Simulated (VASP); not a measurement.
# MgSi10N16 (a cell with a defect) in VASP: single point with PBE

Aim: the single point of MgSi10N16 (a cell with a defect) with PBE.

Everything below comes from runs of VASP 6.6.1. Logs are shortened: lines on timing, memory, paths and dates and some standing lists are left out, and cuts for length are marked.

### Step 1. The cell of the first run

The cell holds a defect, 27 atoms: a = 7.663 Å, b = 7.663 Å, c = 5.852 Å, α = 90.00°, β = 90.00°, γ = 120.00°.

### Step 2. Single point, PBE

File INCAR:

```
SYSTEM = MgSi10N16
ALGO = Normal
EDIFF = 1E-6
ENCUT = 520
GGA = PE
GGA_COMPAT = .FALSE.
ISIF = 2
ISMEAR = -1
LASPH = .TRUE.
LCHARG = .FALSE.
LREAL = .FALSE.
LWAVE = .FALSE.
NBANDS = 80
NELECT = 126.0
NELM = 120
PREC = Accurate
SIGMA = 0.01
```

File KPOINTS:

```
Automatic mesh
0
Gamma
  1 1 1
  0.25 0.25 0.25
```

File POSCAR:

```
MgSi10N16
1.0
    7.6633883300      0.0000000000      0.0000000000
   -3.8316941700      6.6366889800      0.0000000000
    0.0000000000      0.0000000000      5.8522780000
Si Mg N
10 1 16
Direct
    0.2083429818      0.8387658389      0.3623460813
    0.8049836875      0.5583291625      0.1243103967
    0.1795351935      0.4272553691      0.3730123552
    0.5693605099      0.7214919992      0.3772076446
    0.7632433652      0.1531973252      0.1217081622
    0.2071474867      0.8392391171      0.8826330533
    0.8229448475      0.5752042941      0.6232234696
    0.1779533032      0.4292274368      0.8637983363
    0.5682381495      0.7212863243      0.8640977069
    0.7706719544      0.1528888883      0.6217206360
    0.4167472282      0.2303095722      0.6243794297
    0.3232628199      0.6888346002      0.3682548915
    0.6756674302      0.3107207534      0.1285318298
    0.9560236334      0.6481729087      0.3677755910
    0.2536104652      0.9725524308      0.1227540797
    0.6630208897      0.6829429575      0.1207681863
    0.3984245004      0.4229381561      0.4225622911
    0.0454280415      0.3185133440      0.1174875835
    0.7044793785      0.0063115810      0.3705451108
    0.3222325728      0.6906147047      0.8726627477
    0.6967365049      0.3231070503      0.6276538811
    0.9549515687      0.6478765259      0.8792154098
    0.2425269544      0.9490640618      0.6225423673
    0.7039652737      0.7199181722      0.6211895607
    0.3972924566      0.4273799795      0.8170363746
    0.0354249979      0.3143023586      0.6180143869
    0.7040976939      0.0062716514      0.8721831055
```

Potentials or basis: VASP PAW PBE potentials, release 64 (Si, Mg, N).

Run with:

```sh
> cat potpaw_PBE.64/Si/POTCAR potpaw_PBE.64/Mg/POTCAR potpaw_PBE.64/N/POTCAR > POTCAR
> mpirun -np 1 vasp_std > vasp.out
```

OUTCAR:

```text
SYSTEM = MgSi10N16
   EDIFF = 1E-6
   ENCUT = 520
   GGA = PE
   ISIF = 2
   ISMEAR = -1
   LASPH = .TRUE.
   LREAL = .FALSE.
   NELECT = 126.0
   NELM = 120
   PREC = Accurate

 ion  position               nearest neighbor table
   1  0.208  0.839  0.362-  15 1.67  23 1.70  14 1.75  12 1.76   6 2.81  11 3.02   7 3.03   6 3.04
                             3 3.05   2 3.08
   2  0.805  0.558  0.124-  13 1.64  14 1.75  22 1.75  16 1.77   7 2.92   7 2.94   5 2.96   4 3.05
                             9 3.07   1 3.08   6 3.08
   3  0.180  0.427  0.373-  17 1.72  12 1.74  26 1.75  18 1.77   4 2.70   8 2.87   8 2.98   1 3.05
                            10 3.13  11 3.24
   4  0.569  0.721  0.377-  16 1.75  24 1.77  12 1.77  19 1.89  17 2.01   3 2.70   9 2.85   9 3.00
                             2 3.05   7 3.05
   5  0.763  0.153  0.122-  13 1.65  19 1.76  27 1.76  18 1.88  10 2.93  10 2.93   2 2.96
   6  0.207  0.839  0.883-  15 1.67  23 1.69  22 1.75  20 1.76   1 2.81  11 3.01   7 3.02   8 3.04
                             1 3.04   2 3.08
   7  0.823  0.575  0.623-  21 1.67  22 1.74  14 1.74  24 1.75  11 2.91   2 2.92   2 2.94   6 3.02
                             1 3.03   9 3.04   4 3.05  10 3.06
   8  0.178  0.429  0.864-  25 1.71  20 1.74  26 1.75  18 1.76   9 2.69   3 2.87   3 2.98   6 3.04
                            10 3.10  11 3.23
   9  0.568  0.721  0.864-  16 1.76  24 1.76  20 1.78  27 1.89  25 1.98   8 2.69   4 2.85   4 3.00
                             7 3.04   2 3.07
  10  0.771  0.153  0.622-  21 1.66  27 1.76  19 1.76  26 1.77   5 2.93   5 2.93  11 3.05   7 3.06
                             8 3.10   3 3.13
  11  0.417  0.230  0.624-  23 1.88  21 1.89  25 1.95  17 1.95   7 2.91   6 3.01   1 3.02  10 3.05
                             8 3.23   3 3.24
  12  0.323  0.689  0.368-   3 1.74   1 1.76   4 1.77
  13  0.676  0.311  0.129-   2 1.64   5 1.65
  14  0.956  0.648  0.368-   7 1.74   2 1.75   1 1.75
  15  0.254  0.973  0.123-   6 1.67   1 1.67
  16  0.663  0.683  0.121-   4 1.75   9 1.76   2 1.77
  17  0.398  0.423  0.423-   3 1.72  11 1.95   4 2.01
  18  0.045  0.319  0.117-   8 1.76   3 1.77   5 1.88
  19  0.704  0.006  0.371-   5 1.76  10 1.76   4 1.89
  20  0.322  0.691  0.873-   8 1.74   6 1.76   9 1.78
  21  0.697  0.323  0.628-  10 1.66   7 1.67  11 1.89
  22  0.955  0.648  0.879-   7 1.74   6 1.75   2 1.75
  23  0.243  0.949  0.623-   6 1.69   1 1.70  11 1.88
  24  0.704  0.720  0.621-   7 1.75   9 1.76   4 1.77
  25  0.397  0.427  0.817-   8 1.71  11 1.95   9 1.98
  26  0.035  0.314  0.618-   3 1.75   8 1.75  10 1.77
  27  0.704  0.006  0.872-   5 1.76  10 1.76   9 1.89

  LATTYP: Found a hexagonal cell.
 ALAT       =     7.6633883300
 C/A-ratio  =     0.7636671597

  Lattice vectors:

 A1 = (   7.6633883300,   0.0000000000,   0.0000000000)
 A2 = (  -3.8316941700,   6.6366889800,   0.0000000000)
 A3 = (   0.0000000000,   0.0000000000,   5.8522780000)

Analysis of symmetry for initial positions (statically):
=====================================================================
 Subroutine PRICEL returns:
 Original cell was already a primitive cell.

 Routine SETGRP: Setting up the symmetry group for a
 hexagonal supercell.

 Subroutine GETGRP returns: Found  1 space group operations
 (whereof  1 operations were pure point group operations)
 out of a pool of 24 trial point group operations.

The static configuration has the point symmetry C_1 .

Analysis of symmetry for dynamics (positions and initial velocities):
=====================================================================
 Subroutine PRICEL returns:
 Original cell was already a primitive cell.

 Routine SETGRP: Setting up the symmetry group for a
 hexagonal supercell.

 Subroutine GETGRP returns: Found  1 space group operations
 (whereof  1 operations were pure point group operations)
 out of a pool of 24 trial point group operations.

The dynamic configuration has the point symmetry C_1 .

 Subroutine INISYM returns: Found  1 space group operations
 (whereof  1 operations are pure point group operations),
 and found     1 'primitive' translations

----------------------------------------------------------------------------------------

                                     Primitive cell

  volume of cell :     297.6441

  direct lattice vectors                    reciprocal lattice vectors
     7.663388330  0.000000000  0.000000000     0.130490582  0.075338772  0.000000000
    -3.831694170  6.636688980  0.000000000     0.000000000  0.150677545  0.000000000
     0.000000000  0.000000000  5.852278000     0.000000000  0.000000000  0.170873632

  length of vectors
     7.663388330  7.663388339  5.852278000     0.150677545  0.150677545  0.170873632

  position of ions in fractional coordinates (direct lattice)
     0.208342982  0.838765839  0.362346081
     0.804983687  0.558329163  0.124310397
     0.179535194  0.427255369  0.373012355
     0.569360510  0.721491999  0.377207645
     0.763243365  0.153197325  0.121708162
     0.207147487  0.839239117  0.882633053
[... 19 lines left out ...]
     0.035424998  0.314302359  0.618014387
     0.704097694  0.006271651  0.872183105

  ion indices of the primitive-cell ions
   primitive index   ion index
                 1           1
                 2           2
                 3           3
                 4           4
                 5           5
                 6           6
[... 19 lines left out ...]
                26          26
                27          27

----------------------------------------------------------------------------------------

 KPOINTS: Automatic mesh

Automatic generation of k-mesh.
 Grid dimensions read from file:
 generate k-points for:    1    1    1

 Generating k-lattice:

  Cartesian coordinates                     Fractional coordinates (reciprocal lattice)
     0.130490582  0.075338772  0.000000000     1.000000000  0.000000000  0.000000000
     0.000000000  0.150677545  0.000000000     0.000000000  1.000000000  0.000000000
     0.000000000  0.000000000  0.170873632     0.000000000  0.000000000  1.000000000

  Length of vectors
     0.150677545  0.150677545  0.170873632

  Shift w.r.t. Gamma in fractional coordinates (k-lattice)
     0.250000000  0.250000000  0.250000000

 Subroutine IBZKPT returns following result:
 ===========================================

 Found      6 irreducible k-points:

 Following reciprocal coordinates:
            Coordinates               Weight
  0.250000  0.250000  0.250000      2.000000
 -0.250000  0.500000  0.250000      2.000000
  0.500000  0.250000  0.250000      2.000000
 -0.250000 -0.250000  0.250000      2.000000
  0.250000  0.500000  0.250000      2.000000
  0.500000 -0.250000  0.250000      2.000000
   k-points           NKPTS =      6   k-points in BZ     NKDIM =      6   number of bands    NBANDS=     80
   number of dos      NEDOS =    301   number of ions     NIONS =     27
   total plane-waves  NPLWV = 172800
   dimension x,y,z NGX =    60 NGY =   60 NGZ =   48
   dimension x,y,z NGXF=   120 NGYF=  120 NGZF=   96
   ions per type =              10   1  16
   NGX,Y,Z   is equivalent  to a cutoff of  13.02, 13.02, 13.64 a.u.
   NGXF,Y,Z  is equivalent  to a cutoff of  26.03, 26.03, 27.27 a.u.
 SYSTEM =  MgSi10N16
   PREC   = accura    normal or accurate (medium, high low for compatibility)
   ISTART =      0    job   : 0-new  1-cont  2-samecut
   ICHARG =      2    charge: 1-file 2-atom 10-const
   ISPIN  =      1    spin polarized calculation?
   LNONCOLLINEAR =      F non collinear calculations
   LSORBIT =      F    spin-orbit coupling
   LASPH  =      T    aspherical Exc in radial PAW
   ENCUT  =  520.0 eV  38.22 Ry    6.18 a.u.  14.25 14.25 10.88*2*pi/ulx,y,z
   NELM   =    120;   NELMIN=  2; NELMDL= -5     # of ELM steps
   EDIFF  = 0.1E-05   stopping-criterion for ELM
   LREAL  =      F    real-space projection
[... 7 lines left out ...]
   TEBEG  =    0.0;   TEEND  =   0.0 temperature during run
   PSTRESS=    0.0 pullay stress
   NELECT =     126.0000    total number of electrons
   NUPDOWN=      -1.0000    fix difference up-down
   EMIN   =  10.00;   EMAX   =-10.00  energy-range for DOS
   EFERMI =   0.00;   METHOD = LEGACY
   ISMEAR =    -1;   SIGMA  =   0.01  broadening in eV -4-tet -1-fermi 0-gaus
   EFERMI_NEDOS =   21; number of points for ismear=-14 and -15
   IALGO  =     38    algorithm
   IMIX   =      4    mixing-type and parameters
     AMIX     =   0.40;   BMIX     =  1.00
     AMIX_MAG =   1.60;   BMIX_MAG =  1.00
  volume/ion in A,a.u.               =      11.02        74.39
  Fermi-wavevector in a.u.,A,eV,Ry     =   1.229228  2.322905 20.558438  1.511003
  Thomas-Fermi vector in A             =   2.364124
   LORBIT       =      0    0 simple, 1 ext, 2 COOP (PROOUT), +10 PAW based schemes
   GGA     = PE    functional components
   LHFCALC =     F    Hartree Fock is set to
   AEXX    =    0.0000 exact exchange contribution
   IVDW    =     0    specifies the selected vdW correction
   LEPSILON=     F    determine dielectric tensor
   LRPA    =     F    only Hartree local field effects (RPA)
 non-spin polarized calculation
  energy-cutoff  :      520.00
  volume of cell :      297.64
 maximum number of plane-waves:      8005
 NGX is ok and might be reduce to    60
   NGX = 29   NGY = 29   NGZ = 21

 number of electron     126.0000004 magnetization

 Free energy of the ion-electron system (eV)
  ---------------------------------------------------
  ext. energy  EPLUGINS =         0.00000000
  ---------------------------------------------------
  free energy    TOTEN  =      -180.87321910 eV

  energy without entropy =     -180.87321841  energy(sigma->0) =     -180.87321876

 E-fermi :   6.0366     XC(G=0): -10.6194

 val. band max:        5.9179833685   @ k =   0.5000   0.2500   0.2500
 cond. band min:       6.1617256550   @ k =  -0.2500   0.5000   0.2500
 fundamental gap:      0.2437422865
 Fermi energy:         6.0366474276

 k-point     1 :       0.2500    0.2500    0.2500
  band No.  band energies     occupation
      1     -12.1568      2.00000
      2     -11.5668      2.00000
      3     -11.0557      2.00000
      4     -10.9189      2.00000
      5     -10.3268      2.00000
      6     -10.0103      2.00000
[... 67 lines left out ...]
     74      12.0031      0.00000
     75      12.2005      0.00000

 k-point     2 :      -0.2500    0.5000    0.2500
  band No.  band energies     occupation
      1     -12.2003      2.00000
      2     -11.5119      2.00000
      3     -11.0036      2.00000
      4     -10.8834      2.00000
      5     -10.2643      2.00000
      6     -10.1564      2.00000
[... 67 lines left out ...]
     74      12.0294      0.00000
     75      12.1831      0.00000

 k-point     3 :       0.5000    0.2500    0.2500
  band No.  band energies     occupation
      1     -12.0972      2.00000
      2     -11.7061      2.00000
      3     -10.9734      2.00000
      4     -10.8821      2.00000
      5     -10.4141      2.00000
      6      -9.9882      2.00000
[... 67 lines left out ...]
     74      11.9601      0.00000
     75      12.1637      0.00000

 k-point     4 :      -0.2500   -0.2500    0.2500
  band No.  band energies     occupation
      1     -12.1562      2.00000
      2     -11.5675      2.00000
      3     -11.0596      2.00000
      4     -10.9177      2.00000
      5     -10.3207      2.00000
      6     -10.0127      2.00000
[... 67 lines left out ...]
     74      11.9896      0.00000
     75      12.1851      0.00000

 k-point     5 :       0.2500    0.5000    0.2500
  band No.  band energies     occupation
      1     -12.2008      2.00000
      2     -11.5111      2.00000
      3     -10.9952      2.00000
      4     -10.8914      2.00000
      5     -10.2685      2.00000
      6     -10.1531      2.00000
[... 67 lines left out ...]
     74      12.0213      0.00000
     75      12.2308      0.00000

 k-point     6 :       0.5000   -0.2500    0.2500
  band No.  band energies     occupation
      1     -12.0975      2.00000
      2     -11.7052      2.00000
      3     -10.9780      2.00000
      4     -10.8755      2.00000
      5     -10.4175      2.00000
      6      -9.9921      2.00000
[... 67 lines left out ...]
     74      11.9247      0.00000
     75      12.1351      0.00000
 [bands above 75 left out]

------------------------ aborting loop because EDIFF is reached ----------------------------------------

  FORCE on cell =-STRESS in cart. coord.  units (eV):
  Direction    XX          YY          ZZ          XY          YZ          ZX
  --------------------------------------------------------------------------------------
  -------------------------------------------------------------------------------------
  Total       59.6724658     53.5676948     38.7226123      0.4742180     -0.1319725     -0.0764920
  in kB      321.2087147    288.3475682    208.4385212      2.5526503     -0.7103901     -0.4117460
  external PRESSURE =     272.6649347 kB  Pullay stress =       0.0000000 kB

 VOLUME and BASIS-vectors are now :
 -----------------------------------------------------------------------------
  energy-cutoff  :      520.00
  volume of cell :      297.64
      direct lattice vectors                 reciprocal lattice vectors
     7.663388330  0.000000000  0.000000000     0.130490582  0.075338772  0.000000000
    -3.831694170  6.636688980  0.000000000     0.000000000  0.150677545  0.000000000
     0.000000000  0.000000000  5.852278000     0.000000000  0.000000000  0.170873632

 POSITION                                       TOTAL-FORCE (eV/Angst)
 -----------------------------------------------------------------------------------
     -1.61728      5.56663      2.12055        -0.006625     -0.062316      0.005097
      4.02956      3.70546      0.72750        -0.015739      0.122066     -0.129682
     -0.26126      2.83556      2.18297         0.010489      0.012463     -0.023580
      1.59869      4.78832      2.20752         0.030670     -0.049275      0.051696
      5.26202      1.01672      0.71227         0.142053     -0.057642     -0.030495
     -1.62826      5.56977      5.16541        -0.002837     -0.086919      0.055942
[... 19 lines left out ...]
     -0.93283      2.08593      3.61679        -0.049156     -0.064963      0.060066
      5.37174      0.04162      5.10426        -0.029847      0.131856      0.039147
 -----------------------------------------------------------------------------------
    total drift:                               -0.000880     -0.001246     -0.000210

  FREE ENERGIE OF THE ION-ELECTRON SYSTEM (eV)
  ---------------------------------------------------
  free  energy   TOTEN  =      -180.8732190986 eV

  energy  without entropy=     -180.8732184150  energy(sigma->0) =     -180.87321876
```

Run time: 5.8 min. Hardware: 1 thread of Intel Xeon 8481C, shared host; peak memory 0.46 GiB.

Results:

```
Free energy   : -180.8732 eV
Largest force : 0.225 eV/Å
```

Forces in eV/Å, atoms in the order of the input:
```
Si  -0.007 -0.062  0.005
Si  -0.016  0.122 -0.130
Si   0.010  0.012 -0.024
Si   0.031 -0.049  0.052
Si   0.142 -0.058 -0.030
Si  -0.003 -0.087  0.056
Si  -0.024  0.059  0.022
Si  -0.051  0.062 -0.031
Si  -0.008 -0.078  0.013
Si   0.094  0.013 -0.057
Mg  -0.035  0.029 -0.002
N   -0.135 -0.004  0.009
N   -0.089 -0.003 -0.104
N    0.015  0.017  0.005
N    0.069  0.010 -0.015
N    0.016  0.015  0.037
N   -0.107  0.075  0.003
N   -0.052 -0.067  0.208
N   -0.030  0.090  0.010
N   -0.031 -0.039  0.049
N    0.037 -0.005 -0.055
N    0.069  0.061 -0.015
N    0.007 -0.030 -0.058
N    0.009 -0.005 -0.018
N    0.167 -0.146 -0.028
N   -0.049 -0.065  0.060
N   -0.030  0.132  0.039
```

Levels at points of the mesh, in eV from the Fermi level:
```
           k point  band 61  band 62  band 63  band 64  band 65  band 66
(0.25, 0.25, 0.25)    -0.70    -0.47    -0.20     0.15     4.47     4.58
```

Caveat: the cell carries a net charge on a neutralising background, which shifts energy and pressure; the cell is charged against a uniform background, so pressure and absolute levels hang on convention.
